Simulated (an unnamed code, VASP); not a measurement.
# One calculation of Be, two programs

```
CELL_PARAMETERS angstrom
2.26460 0.00000 0.00000
-1.13230 1.96120 0.00000
0.00000 0.00000 3.56126
ATOMIC_POSITIONS crystal
Be 0.33333 0.66667 0.25000
Be 0.66667 0.33333 0.75000
```

Alike in both runs: task single point; functional r2SCAN; k mesh 17 × 17 × 9; occupations fermi-dirac, width 0.1 eV; no spin polarisation.

|  | VASP | unnamed code |
| --- | --- | --- |
| version | VASP 6.6.1 | unnamed code |
| potentials or method | VASP PAW PBE potentials, release 64 (Be) | plane waves (500 eV) with PAW, scalar-relativistic |
| plane-wave cutoff (eV) | 520 | 500 |
| valence electrons in the cell | 4 | 4 |

VASP gave:

```
pressure (GPa)                                                : 0.2
traceless stress, the component that is largest in VASP (GPa) : -0.23
```

Question: Which values does the unnamed code return?

Answer: Pressure (GPa): 0.1; traceless stress, the component that is largest in VASP (GPa): -0.30.

VASP's potentials were made for PBE, not for r2SCAN. The functional is the same, so the differences come from potentials, cutoffs and numerics.

How long it took:

|  | VASP | unnamed code |
| --- | --- | --- |
| wall time | not given | 1.5 s |
| run on | 1 core | 2 threads |
| processor | Intel Xeon Platinum 8488C (Sapphire Rapids) | Arm Neoverse V1 |
| launch command | `mpirun -np 1 vasp_std > vasp.out` | `dft run input.yaml --threads 2 --pin off --max-ram 5120MiB --backend cpu --events-out ev --progress --plain --runs-dir out` |

Each run was timed once on a host shared with other jobs, which can slow it. A run may also have computed things that aren't shown. The unnamed code was a development build. These times show the scale of the cost.
